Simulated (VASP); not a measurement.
# Ba2HN (P1) in VASP: a series of runs

Runs on Ba2HN. Level: PBE. Tasks: single point, molecular dynamics.

Everything below comes from runs of VASP 6.6.1. Logs are shortened: lines on timing, memory, paths and dates and some standing lists are left out, and cuts for length are marked.

## (1) The cell of the first run

The typed cell holds 8 atoms: a = 7.131 Å, b = 4.131 Å, c = 7.366 Å, α = 89.51°, β = 71.45°, γ = 90.05°.

## (2) Single point, PBE

Contents of INCAR:

```
SYSTEM = Ba2HN
ALGO = Normal ; EDIFF = 1E-6
ENCUT = 520 ; GGA = PE
ISIF = 2 ; ISMEAR = -5
LASPH = .TRUE. ; LCHARG = .FALSE.
LREAL = .FALSE. ; LWAVE = .FALSE.
NBANDS = 36 ; NELM = 100
PREC = Accurate ; SIGMA = 0.1
```

Contents of KPOINTS:

```
k-points
0
G
  2 4 2
  0 0 0
```

Contents of POSCAR:

```
Ba2HN
1.0
    6.1774020000      3.5629160000     -0.0174170000
   -2.0669690000      3.5764870000      0.0191580000
    2.0281050000      1.2072610000      6.9778580000
N Ba H
2 4 2
Direct
    0.9537099401      0.5045169452      0.5257672527
    0.4790575384      0.9379740226      0.6000006075
    0.2824475208      0.5102505532      0.7026639132
    0.7303322215      0.9924589134      0.7368682006
    0.2303658243      0.8994794393      0.2799928079
    0.7045544530      0.5970230528      0.3195327932
    0.9592383148     -0.0013358528      0.0758768158
    0.5299330485      0.5046299377      0.0167806716
```

Potentials or basis: VASP PAW PBE potentials, release 64 (N, Ba_sv, H).

Command:

```
cat potpaw_PBE.64/N/POTCAR potpaw_PBE.64/Ba_sv/POTCAR potpaw_PBE.64/H/POTCAR > POTCAR
mpirun -np 1 vasp_std > vasp.out
```

OUTCAR:

```text
SYSTEM = Ba2HN
   EDIFF = 1E-6
   ENCUT = 520
   GGA = PE
   ISIF = 2
   ISMEAR = -5
   LASPH = .TRUE.
   LREAL = .FALSE.
   NELM = 100
   PREC = Accurate

 ion  position               nearest neighbor table
   1  0.954  0.505  0.526-   6 2.71   4 2.74   5 2.74   4 2.79   3 3.02
   2  0.479  0.938  0.600-   3 2.23   4 2.33   6 2.60   3 2.74
   3  0.282  0.510  0.703-   2 2.23   2 2.74   1 3.02   6 3.43   5 3.62   4 3.84   4 3.92   5 4.13
                             4 4.35   4 4.41   5 4.46
   4  0.730  0.992  0.737-   2 2.33   1 2.74   1 2.79   6 3.55   3 3.84   3 3.92   6 3.99   5 4.07
                             3 4.35   3 4.41   5 4.45   6 4.53
   5  0.230  0.899  0.280-   1 2.74   3 3.62   6 3.70   6 3.87   4 4.07   3 4.13   4 4.45   3 4.46
                             6 4.52   6 4.67
   6  0.705  0.597  0.320-   2 2.60   7 2.67   1 2.71   3 3.43   4 3.55   5 3.70   5 3.87   4 3.99
                             5 4.52   4 4.53   5 4.67
   7  0.959  0.999  0.076-   6 2.67
   8  0.530  0.505  0.017-

  LATTYP: Found a triclinic cell.
 ALAT       =     8.4675644904
 B/A-ratio  =     0.8421863245
 C/A-ratio  =     0.4878448723
 COS(alpha) =     0.0008863172
 COS(beta)  =     0.0081626099
 COS(gamma) =     0.5654883936

  Lattice vectors:

 A1 = (   4.1492970000,   2.3556550000,  -6.9952750000)
 A2 = (   6.1774020000,   3.5629160000,  -0.0174170000)
 A3 = (   2.0669690000,  -3.5764870000,  -0.0191580000)

Analysis of symmetry for initial positions (statically):
=====================================================================
 Subroutine PRICEL returns:
 Original cell was already a primitive cell.

 Routine SETGRP: Setting up the symmetry group for a
 triclinic supercell.

 Subroutine GETGRP returns: Found  1 space group operations
 (whereof  1 operations were pure point group operations)
 out of a pool of  2 trial point group operations.

The static configuration has the point symmetry C_1 .

Analysis of symmetry for dynamics (positions and initial velocities):
=====================================================================
 Subroutine PRICEL returns:
 Original cell was already a primitive cell.

 Routine SETGRP: Setting up the symmetry group for a
 triclinic supercell.

 Subroutine GETGRP returns: Found  1 space group operations
 (whereof  1 operations were pure point group operations)
 out of a pool of  2 trial point group operations.

The dynamic configuration has the point symmetry C_1 .

 Subroutine INISYM returns: Found  1 space group operations
 (whereof  1 operations are pure point group operations),
 and found     1 'primitive' translations

----------------------------------------------------------------------------------------

                                     Primitive cell

  volume of cell :     205.7179

  direct lattice vectors                    reciprocal lattice vectors
     6.177402000  3.562916000 -0.017417000     0.121200364  0.070299510 -0.047389460
    -2.066969000  3.576487000  0.019158000    -0.120954683  0.209706341 -0.001126634
     2.028105000  1.207261000  6.977858000     0.000634607 -0.000400287  0.143195262

  length of vectors
     7.131267015  4.130857918  7.366219606     0.147909804  0.242091004  0.143197227

  position of ions in fractional coordinates (direct lattice)
     0.953709940  0.504516945  0.525767253
     0.479057538  0.937974023  0.600000608
     0.282447521  0.510250553  0.702663913
     0.730332221  0.992458913  0.736868201
     0.230365824  0.899479439  0.279992808
     0.704554453  0.597023053  0.319532793
     0.959238315  0.998664147  0.075876816
     0.529933048  0.504629938  0.016780672

  ion indices of the primitive-cell ions
   primitive index   ion index
                 1           1
                 2           2
                 3           3
                 4           4
                 5           5
                 6           6
                 7           7
                 8           8

----------------------------------------------------------------------------------------

 KPOINTS: k-points

Automatic generation of k-mesh.
 Grid dimensions read from file:
 generate k-points for:    2    4    2

 Generating k-lattice:

  Cartesian coordinates                     Fractional coordinates (reciprocal lattice)
     0.060600182  0.035149755 -0.023694730     0.500000000  0.000000000 -0.000000000
    -0.030238671  0.052426585 -0.000281658    -0.000000000  0.250000000 -0.000000000
     0.000317303 -0.000200144  0.071597631     0.000000000  0.000000000  0.500000000

  Length of vectors
     0.073954902  0.060522751  0.071598614

  Shift w.r.t. Gamma in fractional coordinates (k-lattice)
     0.000000000  0.000000000  0.000000000

 TETIRR: Found     48 inequivalent tetrahedra from       96

 Subroutine IBZKPT returns following result:
 ===========================================

 Found     12 irreducible k-points:

 Following reciprocal coordinates:
            Coordinates               Weight
  0.000000  0.000000  0.000000      1.000000
  0.500000  0.000000 -0.000000      1.000000
 -0.000000  0.250000  0.000000      2.000000
  0.500000  0.250000  0.000000      2.000000
 -0.000000  0.500000  0.000000      1.000000
  0.500000  0.500000  0.000000      1.000000
  0.000000  0.000000  0.500000      1.000000
  0.500000 -0.000000  0.500000      1.000000
  0.000000  0.250000  0.500000      2.000000
  0.500000  0.250000  0.500000      2.000000
  0.000000  0.500000  0.500000      1.000000
  0.500000  0.500000  0.500000      1.000000
   k-points           NKPTS =     12   k-points in BZ     NKDIM =     12   number of bands    NBANDS=     36
   number of dos      NEDOS =    301   number of ions     NIONS =      8
   total plane-waves  NPLWV =  96768
   dimension x,y,z NGX =    54 NGY =   32 NGZ =   56
   dimension x,y,z NGXF=   108 NGYF=   64 NGZF=  112
   ions per type =               2   4   2
   NGX,Y,Z   is equivalent  to a cutoff of  12.59, 12.88, 12.64 a.u.
   NGXF,Y,Z  is equivalent  to a cutoff of  25.18, 25.76, 25.28 a.u.
 SYSTEM =  Ba2HN
   PREC   = accura    normal or accurate (medium, high low for compatibility)
   ISTART =      0    job   : 0-new  1-cont  2-samecut
   ICHARG =      2    charge: 1-file 2-atom 10-const
   ISPIN  =      1    spin polarized calculation?
   LNONCOLLINEAR =      F non collinear calculations
   LSORBIT =      F    spin-orbit coupling
   LASPH  =      T    aspherical Exc in radial PAW
   ENCUT  =  520.0 eV  38.22 Ry    6.18 a.u.  13.26  7.68 13.70*2*pi/ulx,y,z
   NELM   =    100;   NELMIN=  2; NELMDL= -5     # of ELM steps
   EDIFF  = 0.1E-05   stopping-criterion for ELM
   LREAL  =      F    real-space projection
   EDIFFG = 0.1E-04   stopping-criterion for IOM
   NSW    =      0    number of steps for IOM
   IBRION =     -1    ionic relax: 0-MD 1-quasi-New 2-CG
   NFREE  =      0    steps in history (QN), initial steepest desc. (CG)
   ISIF   =      2    stress and relaxation
   ISYM   =      2    0-nonsym 1-usesym 2-fastsym
   POTIM  = 0.5000    time-step for ionic-motion
   TEBEG  =    0.0;   TEEND  =   0.0 temperature during run
   PSTRESS=    0.0 pullay stress
   NELECT =      52.0000    total number of electrons
   NUPDOWN=      -1.0000    fix difference up-down
   EMIN   =  10.00;   EMAX   =-10.00  energy-range for DOS
   EFERMI =   0.00;   METHOD = LEGACY
   ISMEAR =    -5;   SIGMA  =   0.10  broadening in eV -4-tet -1-fermi 0-gaus
   EFERMI_NEDOS =   21; number of points for ismear=-14 and -15
   IALGO  =     38    algorithm
   IMIX   =      4    mixing-type and parameters
     AMIX     =   0.40;   BMIX     =  1.00
     AMIX_MAG =   1.60;   BMIX_MAG =  1.00
  volume/ion in A,a.u.               =      25.71       173.53
  Fermi-wavevector in a.u.,A,eV,Ry     =   1.035107  1.956068 14.577913  1.071446
  Thomas-Fermi vector in A             =   2.169434
   LORBIT       =      0    0 simple, 1 ext, 2 COOP (PROOUT), +10 PAW based schemes
   GGA     = PE    functional components
   LHFCALC =     F    Hartree Fock is set to
   AEXX    =    0.0000 exact exchange contribution
   IVDW    =     0    specifies the selected vdW correction
   LEPSILON=     F    determine dielectric tensor
   LRPA    =     F    only Hartree local field effects (RPA)
 non-spin polarized calculation
 Fermi weights with tetrahedron method with Bloechl corrections
  energy-cutoff  :      520.00
  volume of cell :      205.72
 maximum number of plane-waves:      5575
 NGX is ok and might be reduce to    54
   NGX = 27   NGY = 15   NGZ = 27

 number of electron      52.0000000 magnetization

 Free energy of the ion-electron system (eV)
  ---------------------------------------------------
  ext. energy  EPLUGINS =         0.00000000
  ---------------------------------------------------
  free energy    TOTEN  =       -32.86699032 eV

  energy without entropy =      -32.86699032  energy(sigma->0) =      -32.86699032

 E-fermi :   1.8275     XC(G=0):  -8.4448

 val. band max:        1.8204388065   @ k =   0.0000   0.5000   0.5000
 cond. band min:       2.5519371993   @ k =   0.5000   0.5000   0.5000
 fundamental gap:      0.7314983928
 Fermi energy:         1.8275132056

 k-point     1 :       0.0000    0.0000    0.0000
  band No.  band energies     occupation
      1     -26.1634      2.00000
      2     -25.5130      2.00000
      3     -24.9369      2.00000
      4     -24.4397      2.00000
      5     -12.6774      2.00000
      6     -11.9158      2.00000
[... 28 lines left out ...]
     35       6.0814      0.00000
     36       6.4177      0.00000

 k-point     2 :       0.5000    0.0000   -0.0000
  band No.  band energies     occupation
      1     -26.1585      2.00000
      2     -25.5188      2.00000
      3     -24.9337      2.00000
      4     -24.4443      2.00000
      5     -12.5986      2.00000
      6     -11.7607      2.00000
[... 28 lines left out ...]
     35       5.7638      0.00000
     36       6.0222      0.00000

 k-point     3 :      -0.0000    0.2500    0.0000
  band No.  band energies     occupation
      1     -26.1434      2.00000
      2     -25.4924      2.00000
      3     -24.9075      2.00000
      4     -24.4239      2.00000
      5     -12.7348      2.00000
      6     -11.8343      2.00000
[... 28 lines left out ...]
     35       5.8810      0.00000
     36       6.1876      0.00000

 k-point     4 :       0.5000    0.2500    0.0000
  band No.  band energies     occupation
      1     -26.1394      2.00000
      2     -25.4971      2.00000
      3     -24.9060      2.00000
      4     -24.4263      2.00000
      5     -12.7089      2.00000
      6     -11.8080      2.00000
[... 28 lines left out ...]
     35       6.0496      0.00000
     36       6.2715      0.00000

 k-point     5 :      -0.0000    0.5000    0.0000
  band No.  band energies     occupation
      1     -26.1232      2.00000
      2     -25.4716      2.00000
      3     -24.8775      2.00000
      4     -24.4082      2.00000
      5     -12.8482      2.00000
      6     -11.8502      2.00000
[... 187 lines left out ...]
 k-point    10 :       0.5000    0.2500    0.5000
  band No.  band energies     occupation
      1     -26.1389      2.00000
      2     -25.4968      2.00000
      3     -24.9064      2.00000
      4     -24.4270      2.00000
      5     -12.7103      2.00000
      6     -11.8104      2.00000
[... 28 lines left out ...]
     35       6.1631      0.00000
     36       6.3272      0.00000

 k-point    11 :       0.0000    0.5000    0.5000
  band No.  band energies     occupation
      1     -26.1228      2.00000
      2     -25.4711      2.00000
      3     -24.8782      2.00000
      4     -24.4087      2.00000
      5     -12.8530      2.00000
      6     -11.8622      2.00000
[... 28 lines left out ...]
     35       5.7684      0.00000
     36       6.6096      0.00000

 k-point    12 :       0.5000    0.5000    0.5000
  band No.  band energies     occupation
      1     -26.1199      2.00000
      2     -25.4752      2.00000
      3     -24.8777      2.00000
      4     -24.4086      2.00000
      5     -12.8796      2.00000
      6     -11.9989      2.00000
[... 28 lines left out ...]
     35       6.7108      0.00000
     36       6.9391      0.00000

------------------------ aborting loop because EDIFF is reached ----------------------------------------

  FORCE on cell =-STRESS in cart. coord.  units (eV):
  Direction    XX          YY          ZZ          XY          YZ          ZX
  --------------------------------------------------------------------------------------
  -------------------------------------------------------------------------------------
  Total        2.4904051      7.2408177      3.1899493      2.0951859     -0.6242276      1.3105557
  in kB       19.3958314     56.3931064     24.8440385     16.3177764     -4.8616242     10.2069005
  external PRESSURE =      33.5443254 kB  Pullay stress =       0.0000000 kB

 VOLUME and BASIS-vectors are now :
 -----------------------------------------------------------------------------
  energy-cutoff  :      520.00
  volume of cell :      205.72
      direct lattice vectors                 reciprocal lattice vectors
     6.177402000  3.562916000 -0.017417000     0.121200364  0.070299510 -0.047389460
    -2.066969000  3.576487000  0.019158000    -0.120954683  0.209706341 -0.001126634
     2.028105000  1.207261000  6.977858000     0.000634607 -0.000400287  0.143195262

 POSITION                                       TOTAL-FORCE (eV/Angst)
 -----------------------------------------------------------------------------------
      5.91494      5.83712      3.66178         0.291824      0.579604     -1.238578
      2.23743      5.78585      4.19635        -1.416133      1.661849     -2.577606
      2.11520      3.67954      4.90794        -0.946849     -3.538402      2.449453
      3.95462      7.04122      5.14806         2.024675      1.758567      1.411140
      0.13172      4.37577      1.96697        -1.006586     -0.284381      0.341456
      3.76633      5.03127      2.22882         1.159430     -0.043003     -0.758653
      4.01528      7.08100      0.53188         0.173449      0.096872      0.042463
      2.26459      3.71317      0.11753        -0.279809     -0.231106      0.330327
 -----------------------------------------------------------------------------------
    total drift:                                0.000372     -0.000141      0.000181

  FREE ENERGIE OF THE ION-ELECTRON SYSTEM (eV)
  ---------------------------------------------------
  free  energy   TOTEN  =       -32.8669903164 eV

  energy  without entropy=      -32.8669903164  energy(sigma->0) =      -32.86699032
```

It took 87 s on 1 thread of Intel Xeon Platinum 8488C (Sapphire Rapids), shared host; peak memory 0.33 GiB.

Results:

```yaml
Free_energy: -32.8670 eV
Pressure: 3.4 GPa
Largest_force: 4.406 eV/Å
Band_gap_on_the_k_mesh: 0.73 eV (least direct gap 0.89 eV)
```

Forces on the atoms (eV/Å):
```
N    0.292  0.580 -1.239
N   -1.416  1.662 -2.578
Ba  -0.947 -3.538  2.449
Ba   2.025  1.759  1.411
Ba  -1.007 -0.284  0.341
Ba   1.159 -0.043 -0.759
H    0.173  0.097  0.042
H   -0.280 -0.231  0.330
```

Stress tensor (GPa, compression positive):
```
 1.94  1.63  1.02
 1.63  5.64 -0.49
 1.02 -0.49  2.48
```

Levels at points of the mesh, in eV from the valence-band top:
```
           k point  band 23  band 24  band 25  band 26  band 27  band 28  band 29  band 30
(0.00, 0.00, 0.00)    -1.02    -0.90    -0.34    -0.33     1.11     2.00     2.26     2.70
(0.50, 0.00, 0.00)    -0.77    -0.54    -0.36    -0.31     1.05     1.80     2.05     2.73
(0.00, 0.50, 0.00)    -0.59    -0.53    -0.35    -0.24     1.31     1.75     2.24     2.39
(0.50, 0.50, 0.00)    -0.53    -0.43    -0.27    -0.01     1.07     1.53     2.22     2.35
(0.00, 0.00, 0.50)    -0.90    -0.76    -0.31    -0.16     1.18     1.48     2.42     2.55
(0.50, 0.00, 0.50)    -0.98    -0.85    -0.39    -0.35     1.26     1.71     2.01     2.77
(0.00, 0.50, 0.50)    -0.56    -0.39    -0.21     0.00     0.90     1.70     2.08     2.59
(0.50, 0.50, 0.50)    -0.74    -0.49    -0.38    -0.16     0.73     1.41     2.36     2.64
```

Caveat: the k points lie up to 0.46 Å⁻¹ apart; semilocal functionals underestimate gaps, and a narrow one can read as zero; spin-orbit coupling is left out, which moves the levels of the heavy elements; forces of over 1 eV/Å act on the atoms, so gaps and moduli don't describe the material at rest. A k mesh can miss the band edges.

## (3) Single point, PBE

Contents of INCAR:

```
PREC = Accurate
ENCUT = 520
EDIFF = 1E-6
ISMEAR = -5
SIGMA = 0.1
LREAL = F
LASPH = T
NELM = 100
ALGO = Normal
ISIF = 2
LWAVE = F
LCHARG = T
GGA = PE
LELF = T
LVHAR = T
NBANDS = 36
```

Contents of KPOINTS:

```
Automatic mesh
0
Gamma
  2 4 2
```

Contents of POSCAR:

```
Ba2HN
1.0
    6.1774020000      3.5629160000     -0.0174170000
   -2.0669690000      3.5764870000      0.0191580000
    2.0281050000      1.2072610000      6.9778580000
N Ba H
2 4 2
Direct
    0.9470400626      0.4982746723      0.5291141853
    0.4859999262      0.9390088286      0.5958878971
    0.2790474064      0.5043443469      0.7052638417
    0.7308292124      0.9968478083      0.7379221879
    0.2314826444      0.9005791191      0.2773163969
    0.7065483156      0.5978154892      0.3184219287
    0.9531190339     -0.0030208005      0.0875865268
    0.5040010188      0.5276364076      0.0338642213
```

Potentials or basis: VASP PAW PBE potentials, release 64 (N, Ba_sv, H).

Command:

```
cat potpaw_PBE.64/N/POTCAR potpaw_PBE.64/Ba_sv/POTCAR potpaw_PBE.64/H/POTCAR > POTCAR
mpirun -np 1 vasp_std > vasp.out
```

Run time: 88 s. Hardware: 1 thread of Intel Xeon Platinum 8488C (Sapphire Rapids), shared host; peak memory 0.33 GiB.

The run converged. Its results:

```
Free energy            : -33.0779 eV
Pressure               : 3.0 GPa
Largest force          : 3.411 eV/Å
Band gap on the k mesh : 0.71 eV (least direct gap 0.86 eV)
```

Forces on the atoms (eV/Å):
```
N    0.376  0.750 -1.152
N   -1.740  0.805 -2.162
Ba  -0.760 -2.656  2.000
Ba   2.008  1.638  1.423
Ba  -1.087 -0.244  0.510
Ba   1.119 -0.176 -0.628
H    0.171  0.191 -0.116
H   -0.086 -0.308  0.126
```

Stress tensor (GPa, compression positive):
```
 1.98  1.54  0.92
 1.54  4.46 -0.04
 0.92 -0.04  2.54
```

Levels at points of the mesh, in eV from the valence-band top:
```csv
k point,band 23,band 24,band 25,band 26,band 27,band 28,band 29,band 30
"(0.00, 0.00, 0.00)",-1.00,-0.87,-0.29,-0.27,1.12,2.02,2.40,2.71
"(0.50, 0.00, 0.00)",-0.77,-0.54,-0.31,-0.25,1.07,1.90,2.03,2.72
"(0.00, 0.50, 0.00)",-0.54,-0.48,-0.31,-0.29,1.36,1.77,2.27,2.37
"(0.50, 0.50, 0.00)",-0.48,-0.37,-0.27,0.00,1.07,1.55,2.23,2.38
"(0.00, 0.00, 0.50)",-0.86,-0.73,-0.25,-0.10,1.18,1.51,2.51,2.58
"(0.50, 0.00, 0.50)",-0.93,-0.83,-0.32,-0.27,1.25,1.79,2.02,2.75
"(0.00, 0.50, 0.50)",-0.51,-0.34,-0.19,-0.05,0.93,1.69,2.09,2.60
"(0.50, 0.50, 0.50)",-0.68,-0.46,-0.36,-0.16,0.71,1.46,2.30,2.74
```

Caveat: the k points lie up to 0.46 Å⁻¹ apart; semilocal functionals underestimate gaps, and a narrow one can read as zero; spin-orbit coupling is left out, which moves the levels of the heavy elements; forces of over 1 eV/Å act on the atoms, so gaps and moduli don't describe the material at rest.

(Continued in part 2 of 2.)
